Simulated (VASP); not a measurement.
# C3N4 (R3m) in VASP: a series of runs

C3N4 is run at these levels: PBEsol; tasks: single point.

Everything below comes from runs of VASP 6.6.1. Logs are shortened: lines on timing, memory, paths and dates and some standing lists are left out, and cuts for length are marked.

### Step 1. The cell of the first run

Symmetry: R3m, No. 160, trigonal system. The conventional cell has a = 4.750 Å, b = 4.750 Å, c = 9.611 Å, α = 90.00°, β = 90.00°, γ = 120.00°. C (site symmetry m) has 3 N at 1.32 to 1.45 Å within 1.8 Å. N (site symmetry m) has 2 C at 1.32 Å within 1.8 Å. Within 1.9 Å of N (site symmetry 3m) lie 3 C at 1.45 Å.

### Step 2. Single point, PBEsol (8.94 Å³/atom)

INCAR

```
SYSTEM = C3N4
PREC = Accurate
ENCUT = 520
EDIFF = 1E-6
ISMEAR = 0
SIGMA = 0.02
LREAL = .False.
LASPH = .True.
NELM = 80
ALGO = Normal
ISIF = 2
LWAVE = .False.
LCHARG = .False.
GGA = PS
NBANDS = 25
```

KPOINTS

```
regular mesh
0
Gamma
  6 6 6
  0 0 0
```

POSCAR

```
C3N4
1.0
    2.3750855400      1.3712562758      3.2038306599
   -2.3750855400      1.3712562758      3.2038306599
    0.0000000000     -2.7425125517      3.2038306599
C N
3 4
Direct
    0.4903898230      0.4903898230      0.0187251630
    0.4903898230      0.0187251630      0.4903898230
    0.0187251630      0.4903898230      0.4903898230
    0.6607348853      0.1696072586      0.1696072586
    0.1696072586      0.1696072586      0.6607348853
    0.6655447883      0.6655447883      0.6655447883
    0.1696072586      0.6607348853      0.1696072586
```

Potentials or basis: VASP PAW PBE potentials, release 64 (C, N).

Started as:

```sh
$ cat potpaw_PBE.64/C/POTCAR potpaw_PBE.64/N/POTCAR > POTCAR
$ mpirun -np 1 vasp_std > vasp.out
```

OUTCAR:

```text
SYSTEM = C3N4
   PREC = Accurate
   ENCUT = 520
   EDIFF = 1E-6
   ISMEAR = 0
   LREAL = .False.
   LASPH = .True.
   NELM = 80
   ISIF = 2
   GGA = PS

 ion  position               nearest neighbor table
   1  0.490  0.490  0.019-   4 1.32   7 1.32   6 1.45
   2  0.490  0.019  0.490-   4 1.32   5 1.32   6 1.45
   3  0.019  0.490  0.490-   7 1.32   5 1.32   6 1.45
   4  0.661  0.170  0.170-   2 1.32   1 1.32
   5  0.170  0.170  0.661-   2 1.32   3 1.32
   6  0.666  0.666  0.666-   1 1.45   2 1.45   3 1.45
   7  0.170  0.661  0.170-   3 1.32   1 1.32

  LATTYP: Found a trigonal (rhomboedric) cell.
 ALAT       =     4.2173339912
 COS(alpha) =     0.3656739978

  Lattice vectors:

 A1 = (   2.3750855400,   1.3712562758,   3.2038306599)
 A2 = (  -2.3750855400,   1.3712562758,   3.2038306599)
 A3 = (   0.0000000000,  -2.7425125517,   3.2038306599)

Analysis of symmetry for initial positions (statically):
=====================================================================
 Subroutine PRICEL returns:
 Original cell was already a primitive cell.

 Routine SETGRP: Setting up the symmetry group for a
 trigonal (rhombohedral) supercell.

 Subroutine GETGRP returns: Found  6 space group operations
 (whereof  6 operations were pure point group operations)
 out of a pool of 12 trial point group operations.

The static configuration has the point symmetry C_3v.

Analysis of symmetry for dynamics (positions and initial velocities):
=====================================================================
 Subroutine PRICEL returns:
 Original cell was already a primitive cell.

 Routine SETGRP: Setting up the symmetry group for a
 trigonal (rhombohedral) supercell.

 Subroutine GETGRP returns: Found  6 space group operations
 (whereof  6 operations were pure point group operations)
 out of a pool of 12 trial point group operations.

The dynamic configuration has the point symmetry C_3v.

 Subroutine INISYM returns: Found  6 space group operations
 (whereof  6 operations are pure point group operations),
 and found     1 'primitive' translations

----------------------------------------------------------------------------------------

                                     Primitive cell

  volume of cell :      62.6064

  direct lattice vectors                    reciprocal lattice vectors
     2.375085540  1.371256276  3.203830660     0.210518734  0.121543047  0.104042120
    -2.375085540  1.371256276  3.203830660    -0.210518734  0.121543047  0.104042120
     0.000000000 -2.742512552  3.203830660     0.000000000 -0.243086095  0.104042120

  length of vectors
     4.217333991  4.217333991  4.217333991     0.264415605  0.264415605  0.264415605

  position of ions in fractional coordinates (direct lattice)
     0.490389823  0.490389823  0.018725163
     0.490389823  0.018725163  0.490389823
     0.018725163  0.490389823  0.490389823
     0.660734885  0.169607259  0.169607259
     0.169607259  0.169607259  0.660734885
     0.665544788  0.665544788  0.665544788
     0.169607259  0.660734885  0.169607259

  ion indices of the primitive-cell ions
   primitive index   ion index
                 1           1
                 2           2
                 3           3
                 4           4
                 5           5
                 6           6
                 7           7

----------------------------------------------------------------------------------------

 KPOINTS: regular mesh

Automatic generation of k-mesh.
 Grid dimensions read from file:
 generate k-points for:    6    6    6

 Generating k-lattice:

  Cartesian coordinates                     Fractional coordinates (reciprocal lattice)
     0.035086456  0.020257175  0.017340353     0.166666667  0.000000000  0.000000000
    -0.035086456  0.020257175  0.017340353     0.000000000  0.166666667  0.000000000
     0.000000000 -0.040514349  0.017340353     0.000000000  0.000000000  0.166666667

  Length of vectors
     0.044069268  0.044069268  0.044069268

  Shift w.r.t. Gamma in fractional coordinates (k-lattice)
     0.000000000  0.000000000  0.000000000

 Subroutine IBZKPT returns following result:
 ===========================================

 Found     32 irreducible k-points:

 Following reciprocal coordinates:
            Coordinates               Weight
  0.000000  0.000000  0.000000      1.000000
  0.166667  0.000000  0.000000      6.000000
  0.333333  0.000000  0.000000      6.000000
  0.500000  0.000000  0.000000      3.000000
  0.166667  0.166667  0.000000      6.000000
  0.333333  0.166667  0.000000     12.000000
[... 16 lines left out ...]
  0.500000  0.500000  0.166667      6.000000
 -0.333333  0.500000  0.166667     12.000000
 [... further k-points ...]
   k-points           NKPTS =     32   k-points in BZ     NKDIM =     32   number of bands    NBANDS=     25
   number of dos      NEDOS =    301   number of ions     NIONS =      7
   total plane-waves  NPLWV =  32768
   dimension x,y,z NGX =    32 NGY =   32 NGZ =   32
   dimension x,y,z NGXF=    64 NGYF=   64 NGZF=   64
   ions per type =               3   4
   NGX,Y,Z   is equivalent  to a cutoff of  12.61, 12.61, 12.61 a.u.
   NGXF,Y,Z  is equivalent  to a cutoff of  25.23, 25.23, 25.23 a.u.
 SYSTEM =  C3N4
   PREC   = accura    normal or accurate (medium, high low for compatibility)
   ISTART =      0    job   : 0-new  1-cont  2-samecut
   ICHARG =      2    charge: 1-file 2-atom 10-const
   ISPIN  =      1    spin polarized calculation?
   LNONCOLLINEAR =      F non collinear calculations
   LSORBIT =      F    spin-orbit coupling
   LASPH  =      T    aspherical Exc in radial PAW
   ENCUT  =  520.0 eV  38.22 Ry    6.18 a.u.   7.84  7.84  7.84*2*pi/ulx,y,z
   NELM   =     80;   NELMIN=  2; NELMDL= -5     # of ELM steps
   EDIFF  = 0.1E-05   stopping-criterion for ELM
   LREAL  =      F    real-space projection
[... 7 lines left out ...]
   TEBEG  =    0.0;   TEEND  =   0.0 temperature during run
   PSTRESS=    0.0 pullay stress
   NELECT =      32.0000    total number of electrons
   NUPDOWN=      -1.0000    fix difference up-down
   EMIN   =  10.00;   EMAX   =-10.00  energy-range for DOS
   EFERMI =   0.00;   METHOD = LEGACY
   ISMEAR =     0;   SIGMA  =   0.02  broadening in eV -4-tet -1-fermi 0-gaus
   EFERMI_NEDOS =   21; number of points for ismear=-14 and -15
   IALGO  =     38    algorithm
   IMIX   =      4    mixing-type and parameters
     AMIX     =   0.40;   BMIX     =  1.00
     AMIX_MAG =   1.60;   BMIX_MAG =  1.00
  volume/ion in A,a.u.               =       8.94        60.36
  Fermi-wavevector in a.u.,A,eV,Ry     =   1.308937  2.473531 23.311064  1.713315
  Thomas-Fermi vector in A             =   2.439569
   LORBIT       =      0    0 simple, 1 ext, 2 COOP (PROOUT), +10 PAW based schemes
   GGA     = PS    functional components
   LHFCALC =     F    Hartree Fock is set to
   AEXX    =    0.0000 exact exchange contribution
   IVDW    =     0    specifies the selected vdW correction
   LEPSILON=     F    determine dielectric tensor
   LRPA    =     F    only Hartree local field effects (RPA)
 non-spin polarized calculation
 Gauss-broadening in eV      SIGMA  =   0.02
  energy-cutoff  :      520.00
  volume of cell :       62.61
 maximum number of plane-waves:      1700
   NGX = 15   NGY = 15   NGZ = 15

 number of electron      32.0000001 magnetization

 Free energy of the ion-electron system (eV)
  ---------------------------------------------------
  ext. energy  EPLUGINS =         0.00000000
  ---------------------------------------------------
  free energy    TOTEN  =       -61.56658402 eV

  energy without entropy =      -61.56658402  energy(sigma->0) =      -61.56658402

 E-fermi :   4.1318     XC(G=0): -10.5131

 val. band max:        4.0462483560   @ k =   0.0000   0.0000   0.0000
 cond. band min:       5.2033936904   @ k =   0.0000   0.0000   0.0000
 fundamental gap:      1.1571453344
 Fermi energy:         4.1317689672

 k-point     1 :       0.0000    0.0000    0.0000
  band No.  band energies     occupation
      1     -18.8257      2.00000
      2     -14.3618      2.00000
      3     -14.0128      2.00000
      4     -14.0128      2.00000
      5     -10.5445      2.00000
      6     -10.5445      2.00000
[... 17 lines left out ...]
     24      15.2417      0.00000
     25      15.2417      0.00000

 k-point     2 :       0.1667    0.0000    0.0000
  band No.  band energies     occupation
      1     -18.6819      2.00000
      2     -15.1527      2.00000
      3     -14.1017      2.00000
      4     -13.6686      2.00000
      5     -10.2453      2.00000
      6      -9.9484      2.00000
[... 17 lines left out ...]
     24      15.1043      0.00000
     25      15.6946      0.00000

 k-point     3 :       0.3333    0.0000    0.0000
  band No.  band energies     occupation
      1     -18.2879      2.00000
      2     -16.1644      2.00000
      3     -14.2564      2.00000
      4     -13.5556      2.00000
      5      -9.5557      2.00000
      6      -8.5383      2.00000
[... 17 lines left out ...]
     24      13.7810      0.00000
     25      15.6722      0.00000

 k-point     4 :       0.5000    0.0000    0.0000
  band No.  band energies     occupation
      1     -17.9462      2.00000
      2     -16.7324      2.00000
      3     -14.3252      2.00000
      4     -13.5465      2.00000
      5      -9.1062      2.00000
      6      -6.8345      2.00000
[... 17 lines left out ...]
     24      14.3032      0.00000
     25      15.6681      0.00000
[... 477 lines left out ...]
 k-point    22 :      -0.1667    0.3333    0.1667
  band No.  band energies     occupation
      1     -17.9613      2.00000
      2     -16.5874      2.00000
      3     -14.7150      2.00000
      4     -13.2355      2.00000
      5      -9.1187      2.00000
      6      -7.6538      2.00000
[... 17 lines left out ...]
     24      14.3929      0.00000
     25      15.3698      0.00000

 k-point    23 :       0.5000    0.5000    0.1667
  band No.  band energies     occupation
      1     -18.1319      2.00000
      2     -16.1776      2.00000
      3     -14.4012      2.00000
      4     -13.6028      2.00000
      5      -9.5532      2.00000
      6      -8.6029      2.00000
[... 17 lines left out ...]
     24      14.0624      0.00000
     25      14.5260      0.00000

 k-point    24 :      -0.3333    0.5000    0.1667
  band No.  band energies     occupation
      1     -17.8414      2.00000
      2     -16.6534      2.00000
      3     -14.7581      2.00000
      4     -13.2632      2.00000
      5      -9.1543      2.00000
      6      -7.6663      2.00000
[... 17 lines left out ...]
     24      14.2814      0.00000
     25      14.7720      0.00000

 [... further k-points ...]
[... 5 lines left out ...]
  --------------------------------------------------------------------------------------
  -------------------------------------------------------------------------------------
  Total        0.8482923      0.8482923      0.2688619      0.0000000     -0.0000000      0.0000000
  in kB       21.7088800     21.7088800      6.8805186      0.0000000     -0.0000000      0.0000000
  external PRESSURE =      16.7660929 kB  Pullay stress =       0.0000000 kB

 VOLUME and BASIS-vectors are now :
 -----------------------------------------------------------------------------
  energy-cutoff  :      520.00
  volume of cell :       62.61
      direct lattice vectors                 reciprocal lattice vectors
     2.375085540  1.371256276  3.203830660     0.210518734  0.121543047  0.104042120
    -2.375085540  1.371256276  3.203830660    -0.210518734  0.121543047  0.104042120
     0.000000000 -2.742512552  3.203830660     0.000000000 -0.243086095  0.104042120

 POSITION                                       TOTAL-FORCE (eV/Angst)
 -----------------------------------------------------------------------------------
      0.00000      1.29355      3.20224         0.000000      0.101292     -0.000401
      1.12024     -0.64677      3.20224         0.087722     -0.050646     -0.000401
     -1.12024     -0.64677      3.20224        -0.087722     -0.050646     -0.000401
      1.16647      0.67346      3.20367         0.056318      0.032515      0.000781
      0.00000     -1.34692      3.20367         0.000000     -0.065030      0.000781
      0.00000     -0.00000      6.39688         0.000000      0.000000     -0.001139
     -1.16647      0.67346      3.20367        -0.056318      0.032515      0.000781
 -----------------------------------------------------------------------------------
    total drift:                                0.000000      0.000000      0.000493

  FREE ENERGIE OF THE ION-ELECTRON SYSTEM (eV)
  ---------------------------------------------------
  free  energy   TOTEN  =       -61.5665840189 eV

  energy  without entropy=      -61.5665840189  energy(sigma->0) =      -61.56658402
```

It took 22 s on 1 thread of AMD EPYC 9R45 (Zen 5), shared host; peak memory 0.15 GiB.

Results:

```
Free energy            : -61.5666 eV
Pressure               : 1.7 GPa
Largest force          : 0.101 eV/Å
Band gap on the k mesh : 1.16 eV
```

Forces on the atoms (eV/Å):
```
C    0.000  0.101  0.000
C    0.088 -0.051  0.000
C   -0.088 -0.051  0.000
N    0.056  0.033  0.001
N    0.000 -0.065  0.001
N    0.000  0.000 -0.001
N   -0.056  0.033  0.001
```

Stress tensor (GPa, compression positive):
```
2.17 0.00 0.00
0.00 2.17 0.00
0.00 0.00 0.69
```

Caveat: the PAW data sets were made with another functional, which shifts forces and pressure a little. A k mesh can miss the band edges.

(Part 1 of 2 ends here.)
